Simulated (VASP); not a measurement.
# Sr (Fm-3m) in VASP: a series of runs, part 2 of 2

VASP 6.6.1. The steps go on from the part before.

## (4) Single point, PBEsol

This run uses another cell than the first one, of 51.72 Å³/atom.

The input, INCAR:

```
SYSTEM = Sr
ALGO = Normal
EDIFF = 1E-6
ENCUT = 500
GGA = PS
GGA_COMPAT = .False.
ISIF = 2
ISMEAR = 1
LASPH = .True.
LCHARG = .False.
LREAL = .False.
LWAVE = .False.
NBANDS = 11
NELM = 120
PREC = Accurate
SIGMA = 0.05
```

The input, KPOINTS:

```
k-points
0
Gamma
  13 13 13
  0 0 0
```

The input, POSCAR:

```
Sr
1.0
    0.0000000000      2.9571639358      2.9571639358
    2.9571639358      0.0000000000      2.9571639358
    2.9571639358      2.9571639358      0.0000000000
Sr
1
Direct
    0.0000000000      0.0000000000      0.0000000000
```

Potentials or basis: VASP PAW PBE potentials, release 64 (Sr_sv).

The run is started by

```console
> cat potpaw_PBE.64/Sr_sv/POTCAR > POTCAR
> mpirun -np 1 vasp_std > vasp.out
```

OUTCAR:

```text
SYSTEM = Sr
   EDIFF = 1E-6
   ENCUT = 500
   GGA = PS
   ISIF = 2
   ISMEAR = 1
   LASPH = .True.
   LREAL = .False.
   NELM = 120
   PREC = Accurate

 ion  position               nearest neighbor table
   1  0.000  0.000  0.000-

  LATTYP: Found a face centered cubic cell.
 ALAT       =     5.9143278716

  Lattice vectors:

 A1 = (   0.0000000000,   2.9571639358,   2.9571639358)
 A2 = (   2.9571639358,   0.0000000000,   2.9571639358)
 A3 = (   2.9571639358,   2.9571639358,   0.0000000000)

Analysis of symmetry for initial positions (statically):
=====================================================================
 Subroutine PRICEL returns:
 Original cell was already a primitive cell.

 Routine SETGRP: Setting up the symmetry group for a
 face centered cubic supercell.

 Subroutine GETGRP returns: Found 48 space group operations
 (whereof 48 operations were pure point group operations)
 out of a pool of 48 trial point group operations.

The static configuration has the point symmetry O_h .

Analysis of symmetry for dynamics (positions and initial velocities):
=====================================================================
 Subroutine PRICEL returns:
 Original cell was already a primitive cell.

 Routine SETGRP: Setting up the symmetry group for a
 face centered cubic supercell.

 Subroutine GETGRP returns: Found 48 space group operations
 (whereof 48 operations were pure point group operations)
 out of a pool of 48 trial point group operations.

The dynamic configuration has the point symmetry O_h .

 Subroutine INISYM returns: Found 48 space group operations
 (whereof 48 operations are pure point group operations),
 and found     1 'primitive' translations

----------------------------------------------------------------------------------------

                                     Primitive cell

  volume of cell :      51.7197

  direct lattice vectors                    reciprocal lattice vectors
     0.000000000  2.957163936  2.957163936    -0.169080920  0.169080920  0.169080920
     2.957163936  0.000000000  2.957163936     0.169080920 -0.169080920  0.169080920
     2.957163936  2.957163936  0.000000000     0.169080920  0.169080920 -0.169080920

  length of vectors
     4.182061344  4.182061344  4.182061344     0.292856745  0.292856745  0.292856745

  position of ions in fractional coordinates (direct lattice)
     0.000000000  0.000000000  0.000000000

  ion indices of the primitive-cell ions
   primitive index   ion index
                 1           1

----------------------------------------------------------------------------------------

 KPOINTS: k-points

Automatic generation of k-mesh.
 Grid dimensions read from file:
 generate k-points for:   13   13   13

 Generating k-lattice:

  Cartesian coordinates                     Fractional coordinates (reciprocal lattice)
    -0.013006225  0.013006225  0.013006225     0.076923077  0.000000000  0.000000000
     0.013006225 -0.013006225  0.013006225     0.000000000  0.076923077  0.000000000
     0.013006225  0.013006225 -0.013006225     0.000000000  0.000000000  0.076923077

  Length of vectors
     0.022527442  0.022527442  0.022527442

  Shift w.r.t. Gamma in fractional coordinates (k-lattice)
     0.000000000  0.000000000  0.000000000

 Subroutine IBZKPT returns following result:
 ===========================================

 Found     84 irreducible k-points:

 Following reciprocal coordinates:
            Coordinates               Weight
  0.000000  0.000000  0.000000      1.000000
  0.076923  0.000000  0.000000      8.000000
  0.153846  0.000000  0.000000      8.000000
  0.230769  0.000000  0.000000      8.000000
  0.307692  0.000000  0.000000      8.000000
  0.384615  0.000000  0.000000      8.000000
[... 16 lines left out ...]
  0.384615  0.153846  0.000000     24.000000
  0.461538  0.153846  0.000000     24.000000
 [... further k-points ...]
   k-points           NKPTS =     84   k-points in BZ     NKDIM =     84   number of bands    NBANDS=     11
   number of dos      NEDOS =    301   number of ions     NIONS =      1
   total plane-waves  NPLWV =  27000
   dimension x,y,z NGX =    30 NGY =   30 NGZ =   30
   dimension x,y,z NGXF=    60 NGYF=   60 NGZF=   60
   ions per type =               1
   NGX,Y,Z   is equivalent  to a cutoff of  11.93, 11.93, 11.93 a.u.
   NGXF,Y,Z  is equivalent  to a cutoff of  23.85, 23.85, 23.85 a.u.
 SYSTEM =  Sr
   PREC   = accura    normal or accurate (medium, high low for compatibility)
   ISTART =      0    job   : 0-new  1-cont  2-samecut
   ICHARG =      2    charge: 1-file 2-atom 10-const
   ISPIN  =      1    spin polarized calculation?
   LNONCOLLINEAR =      F non collinear calculations
   LSORBIT =      F    spin-orbit coupling
   LASPH  =      T    aspherical Exc in radial PAW
   ENCUT  =  500.0 eV  36.75 Ry    6.06 a.u.   7.62  7.62  7.62*2*pi/ulx,y,z
   NELM   =    120;   NELMIN=  2; NELMDL= -5     # of ELM steps
   EDIFF  = 0.1E-05   stopping-criterion for ELM
   LREAL  =      F    real-space projection
   EDIFFG = 0.1E-04   stopping-criterion for IOM
   NSW    =      0    number of steps for IOM
   IBRION =     -1    ionic relax: 0-MD 1-quasi-New 2-CG
   NFREE  =      0    steps in history (QN), initial steepest desc. (CG)
   ISIF   =      2    stress and relaxation
   ISYM   =      2    0-nonsym 1-usesym 2-fastsym
   POTIM  = 0.5000    time-step for ionic-motion
   TEBEG  =    0.0;   TEEND  =   0.0 temperature during run
   PSTRESS=    0.0 pullay stress
   NELECT =      10.0000    total number of electrons
   NUPDOWN=      -1.0000    fix difference up-down
   EMIN   =  10.00;   EMAX   =-10.00  energy-range for DOS
   EFERMI =   0.00;   METHOD = LEGACY
   ISMEAR =     1;   SIGMA  =   0.05  broadening in eV -4-tet -1-fermi 0-gaus
   EFERMI_NEDOS =   21; number of points for ismear=-14 and -15
   IALGO  =     38    algorithm
   IMIX   =      4    mixing-type and parameters
     AMIX     =   0.40;   BMIX     =  1.00
     AMIX_MAG =   1.60;   BMIX_MAG =  1.00
  volume/ion in A,a.u.               =      51.72       349.02
  Fermi-wavevector in a.u.,A,eV,Ry     =   0.946650  1.788909 12.192809  0.896146
  Thomas-Fermi vector in A             =   2.074668
   LORBIT       =      0    0 simple, 1 ext, 2 COOP (PROOUT), +10 PAW based schemes
   GGA     = PS    functional components
   LHFCALC =     F    Hartree Fock is set to
   AEXX    =    0.0000 exact exchange contribution
   IVDW    =     0    specifies the selected vdW correction
   LEPSILON=     F    determine dielectric tensor
   LRPA    =     F    only Hartree local field effects (RPA)
 non-spin polarized calculation
 Methfessel and Paxton  Order N= 1 SIGMA  =   0.05
  energy-cutoff  :      500.00
  volume of cell :       51.72
 maximum number of plane-waves:      1363
   NGX = 15   NGY = 15   NGZ = 15

 number of electron      10.0000000 magnetization

 Free energy of the ion-electron system (eV)
  ---------------------------------------------------
  ext. energy  EPLUGINS =         0.00000000
  ---------------------------------------------------
  free energy    TOTEN  =        -1.83952072 eV

  energy without entropy =       -1.83947864  energy(sigma->0) =       -1.83950669

 E-fermi :   1.7392     XC(G=0):  -7.6237

 val. band max:        1.7225090555   @ k =  -0.3077   0.3846   0.1538
 cond. band min:       1.7562213910   @ k =  -0.3846   0.3077   0.0769
 fundamental gap:      0.0337123355
 Fermi energy:         1.7392374468

 k-point     1 :       0.0000    0.0000    0.0000
  band No.  band energies     occupation
      1     -34.7094      2.00000
      2     -16.5986      2.00000
      3     -16.5986      2.00000
      4     -16.5986      2.00000
      5      -2.0458      2.00000
      6       4.1046      0.00000
      7       4.1046      0.00000
      8       4.1046      0.00000
      9       5.6808      0.00000
     10       5.6808      0.00000
     11       9.0109      0.00000
[... 309 lines left out ...]
 k-point    24 :       0.4615    0.1538    0.0000
  band No.  band energies     occupation
      1     -34.6901      2.00000
      2     -16.8144      2.00000
      3     -16.6589      2.00000
      4     -16.6447      2.00000
      5       0.4966      2.00000
      6       2.0748     -0.00000
      7       3.4599      0.00000
      8       4.3171      0.00000
      9       6.2676      0.00000
     10       6.8522      0.00000
     11       7.6736      0.00000

 [... further k-points ...]

------------------------ aborting loop because EDIFF is reached ----------------------------------------

  FORCE on cell =-STRESS in cart. coord.  units (eV):
  Direction    XX          YY          ZZ          XY          YZ          ZX
  --------------------------------------------------------------------------------------
  -------------------------------------------------------------------------------------
  Total       -0.0018309     -0.0018309     -0.0018309      0.0000000     -0.0000000     -0.0000000
  in kB       -0.0567174     -0.0567174     -0.0567174      0.0000000     -0.0000000     -0.0000000
  external PRESSURE =      -0.0567174 kB  Pullay stress =       0.0000000 kB

 VOLUME and BASIS-vectors are now :
 -----------------------------------------------------------------------------
  energy-cutoff  :      500.00
  volume of cell :       51.72
      direct lattice vectors                 reciprocal lattice vectors
     0.000000000  2.957163936  2.957163936    -0.169080920  0.169080920  0.169080920
     2.957163936  0.000000000  2.957163936     0.169080920 -0.169080920  0.169080920
     2.957163936  2.957163936  0.000000000     0.169080920  0.169080920 -0.169080920

 POSITION                                       TOTAL-FORCE (eV/Angst)
 -----------------------------------------------------------------------------------
      0.00000      0.00000      0.00000        -0.000000     -0.000000     -0.000000
 -----------------------------------------------------------------------------------
    total drift:                               -0.000000     -0.000000      0.000000

  FREE ENERGIE OF THE ION-ELECTRON SYSTEM (eV)
  ---------------------------------------------------
  free  energy   TOTEN  =        -1.8395207188 eV

  energy  without entropy=       -1.8394786383  energy(sigma->0) =       -1.83950669
```

OSZICAR:

```text
N       E                     dE             d eps       ncg     rms          rms(c)
DAV:   1     0.347769016444E+02    0.34777E+02   -0.47118E+03  1848   0.766E+02
DAV:   2    -0.201245661153E+00   -0.34978E+02   -0.34329E+02  2130   0.150E+02
DAV:   3    -0.176292927704E+01   -0.15617E+01   -0.15465E+01  2744   0.234E+01
DAV:   4    -0.184363478159E+01   -0.80706E-01   -0.80547E-01  2443   0.466E+00
DAV:   5    -0.184501302821E+01   -0.13782E-02   -0.13781E-02  2610   0.500E-01    0.120E+01
DAV:   6    -0.184161718570E+01    0.33958E-02   -0.58460E-03  2284   0.860E-01    0.677E+00
DAV:   7    -0.183954027585E+01    0.20769E-02   -0.11107E-02  2687   0.112E+00    0.243E-01
DAV:   8    -0.183949904759E+01    0.41228E-04   -0.44834E-04  2516   0.139E-01    0.526E-02
DAV:   9    -0.183951733007E+01   -0.18282E-04   -0.59468E-05  2745   0.379E-02    0.195E-02
DAV:  10    -0.183952113920E+01   -0.38091E-05   -0.45321E-06  2235   0.182E-02    0.128E-02
DAV:  11    -0.183952071879E+01    0.42041E-06   -0.32436E-07  1218   0.478E-03
   1 F= -.18395207E+01 E0= -.18395067E+01  d E =-.420805E-04
```

It took 32 s on 1 thread of Intel Xeon 8481C, shared host; peak memory 0.19 GiB.

Results:

| Property | Result |
| --- | --- |
| Free energy | -1.8395 eV |
| Pressure | 0.0 GPa |

Levels at points of the mesh, in eV from the Fermi level:
```
           k point  band 1  band 2  band 3  band 4  band 5  band 6  band 7  band 8  band 9  band 10
(0.00, 0.00, 0.00)  -36.45  -18.34  -18.34  -18.34   -3.79    2.37    2.37    2.37    3.94     3.94
```

Caveat: the PAW data sets were made with another functional, which shifts forces and pressure a little.

## (5) Single point, PBEsol

This run uses another cell than the first one, of 50.94 Å³/atom.

The input, INCAR:

```
SYSTEM = Sr
PREC     = Accurate       ! precision mode
ENCUT    = 500            ! plane-wave cutoff, eV
EDIFF    = 1E-6           ! SCF threshold, eV
ISMEAR   = 1              ! smearing method
SIGMA    = 0.05           ! smearing width, eV
LREAL    = .FALSE.        ! projectors in reciprocal space
LASPH    = .TRUE.         ! aspherical terms in the spheres
NELM     = 120            ! most SCF steps
ALGO     = Normal         ! electronic algorithm
ISIF     = 2              ! what is computed and relaxed
LWAVE    = .FALSE.        ! write WAVECAR
LCHARG   = .FALSE.        ! write CHGCAR
GGA      = PS             ! functional
NBANDS   = 11             ! bands
GGA_COMPAT= .FALSE.
```

The input, KPOINTS:

```
Automatic mesh
0
G
  13 13 13
  0 0 0
```

The input, POSCAR:

```
Sr
1.0
    0.0000000000      2.9423035648      2.9423035648
    2.9423035648      0.0000000000      2.9423035648
    2.9423035648      2.9423035648      0.0000000000
Sr
1
Direct
    0.0000000000      0.0000000000      0.0000000000
```

The run is started by

```console
> cat potpaw_PBE.64/Sr_sv/POTCAR > POTCAR
> mpirun -np 1 vasp_std > vasp.out
```

Wall time 51 s (1 thread of Intel Xeon (Emerald Rapids), shared host); peak memory 0.19 GiB.

The run converged. Its results:

* Free energy: -1.8390 eV
* Pressure: 0.2 GPa

Levels at points of the mesh, in eV from the Fermi level:
```tsv
k point	band 3	band 4	band 5	band 6	band 7	band 8
(0.00, 0.00, 0.00)	-18.30	-18.30	-3.81	2.38	2.38	2.38
```

Caveat: the PAW data sets were made with another functional, which shifts forces and pressure a little.

## (6) Overview

```csv
task,cell,k mesh,pressure (GPa)
relaxation of cell and atoms,"relaxed from a = 4.303 Å, angles 60.0°, 1 atom",12 × 12 × 12,0.0
single point,"a = 4.203 Å, angles 60.0°, 1 atom",13 × 13 × 13,-0.2
single point,"a = 4.182 Å, angles 60.0°, 1 atom",13 × 13 × 13,0.0
single point,"a = 4.161 Å, angles 60.0°, 1 atom",13 × 13 × 13,0.2
```

Alike in all rows: level PBEsol; potentials or basis VASP PAW PBE potentials, release 64 (Sr_sv); no spin polarisation; cutoff (eV) 500; smearing methfessel-paxton 0.05 eV.

Caveats: the PAW data sets were made with another functional, which shifts forces and pressure a little.

Total energies depend on the potentials used, so only differences within one code and one set of settings carry meaning.
